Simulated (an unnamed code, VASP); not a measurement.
**MoS2: VASP beside the unnamed code**

```
Mo S
1.0
     3.18427    0.00000    0.00000
    -1.59214    2.75766    0.00000
     0.00000    0.00000   28.41881
Mo S
3 6
Direct
  0.66667 0.33333 0.00000
  0.33333 0.66667 0.77144
  0.33333 0.66667 0.22856
  0.33333 0.66667 0.05464
  0.66667 0.33333 0.82608
  0.66667 0.33333 0.28318
  0.33333 0.66667 0.94536
  0.66667 0.33333 0.71682
  0.66667 0.33333 0.17392
```

Alike in both runs: functional r2SCAN; k mesh 12 × 12 × 1; occupations gaussian, width 0.02 eV; no spin polarisation.

The unnamed code relaxed the structure, and its values are those at the end. VASP's run is a single point on that final structure, the one shown.

|  | VASP | unnamed code |
| --- | --- | --- |
| version | VASP 6.6.1 | unnamed code |
| potentials or method | VASP PAW PBE potentials, release 64 (Mo_sv, S) | scalar-relativistic, plane waves, PAW |
| plane-wave cutoff (eV) | 520 | 500 |
| valence electrons in the cell | 78 | 78 |

```csv
,VASP,unnamed code,unnamed code less VASP
gap on the k mesh at the Fermi level (eV),1.28,1.26,-0.018
least direct gap on the mesh (eV),1.74,1.74,-0.008
```

VASP's potentials were made for PBE, not for r2SCAN. The unnamed code's warnings: xc potential rough in thin density.

How long it took:

- unnamed code: 89 s of wall time on 2 threads of a virtual AMD Turin (Zen 5), started by `dft run input.yaml --threads 2 --pin off --max-ram 5120MiB --backend cpu --events-out ev --progress --plain --runs-dir out`.

Each time is that of a single run on a shared host, so it is rough. The unnamed code's time covers its whole relaxation, of 4 steps. The unnamed code was a development build. These times show the scale of the cost.
